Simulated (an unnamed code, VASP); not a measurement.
## Two plane-wave programs on Hf

```
CELL_PARAMETERS angstrom
0.00000 2.20918 2.20918
2.20918 0.00000 2.20918
2.20918 2.20918 0.00000
ATOMIC_POSITIONS crystal
Hf 0.00000 0.00000 0.00000
```

Alike in both runs: functional PBEsol; k mesh 22 × 22 × 22; occupations gaussian, width 0.1 eV; no spin polarisation.

The unnamed code relaxed the structure, and its values are those at the end. VASP's run is a single point on that final structure, the one shown.

|  | VASP | unnamed code |
| --- | --- | --- |
| version | VASP 6.6.1 | unnamed code |
| potentials or method | VASP PAW PBE potentials, release 64 (Hf_pv) | scalar-relativistic, plane waves, PAW |
| plane-wave cutoff (eV) | 500 | 420 |
| valence electrons in the cell | 10 | 26 |

```csv
,VASP,unnamed code,unnamed code less VASP
gap on the k mesh at the Fermi level (eV),none,none,-
pressure (GPa),-0.4,0.0,+0.40
```

VASP's potentials were made for PBE, not for PBEsol. A gap of «none» marks a metal or a gap that the smearing closes. The functional is the same, so the differences come from potentials, cutoffs and numerics. VASP's potentials hold 10 valence electrons a cell and the unnamed code's 26, so a difference there can come from the potentials and not from the codes.

Neither program's run includes spin-orbit coupling.
